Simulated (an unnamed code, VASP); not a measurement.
## Na4H: VASP beside the unnamed code

```xyz
10
Lattice="7.2665 0.0000 0.0000 -2.4222 6.8509 0.0000 0.0000 0.0000 20.9665" Properties=species:S:1:pos:R:3 pbc="T T T"
Na    1.2111    1.7127    4.0000
Na    0.0000    5.1382    4.0000
Na    4.8443    1.7127    4.0000
Na    3.6333    5.1382    4.0000
Na    0.0000    0.0000    6.9665
Na   -1.2111    3.4255    6.9665
Na    3.6333    0.0000    6.9665
Na    2.4222    3.4255    6.9665
H    -0.1868    2.2836    8.6965
H     0.9942    2.2836    8.6965
```

Alike in both runs: task single point; functional PBE; k mesh 4 × 4 × 1; occupations gaussian, width 0.1 eV; no spin polarisation.

|  | VASP | unnamed code |
| --- | --- | --- |
| version | VASP 6.6.1 | unnamed code |
| potentials or method | VASP PAW PBE potentials, release 64 (Na_pv, H) | scalar-relativistic, plane waves, PAW |
| plane-wave cutoff (eV) | 400 | 420 |
| valence electrons in the cell | 58 | 74 |

|  | VASP | unnamed code | unnamed code less VASP |
| --- | --- | --- | --- |
| gap on the k mesh at the Fermi level (eV) | none | none | - |
| rms of the force components (eV/Å) | 0.688 | 0.685 | -0.0024 |
| work function, face that differs most (eV) | 2.94 | 2.94 | -0.001 |

Atom by atom the forces differ by 0.002 eV/Å (rms over components). A gap of «none» marks a metal or a gap that the smearing closes. With one functional, cell and mesh, what is left measures potentials, basis and numerics. VASP's potentials hold 58 valence electrons a cell and the unnamed code's 74, so a difference there can come from the potentials and not from the codes.

Cost of the runs:

- unnamed code: 21 s of wall time on 1 thread of an AMD EPYC 7R43 (Zen 3), started by `dft run input.yaml --threads 1 --pin off --max-ram 3072MiB --backend cpu --events-out ev --progress --plain --runs-dir out`.

Each run was timed once on a host shared with other jobs, which can slow it. A run may also have computed things that aren't shown. The unnamed code was a development build. These times show the scale of the cost.
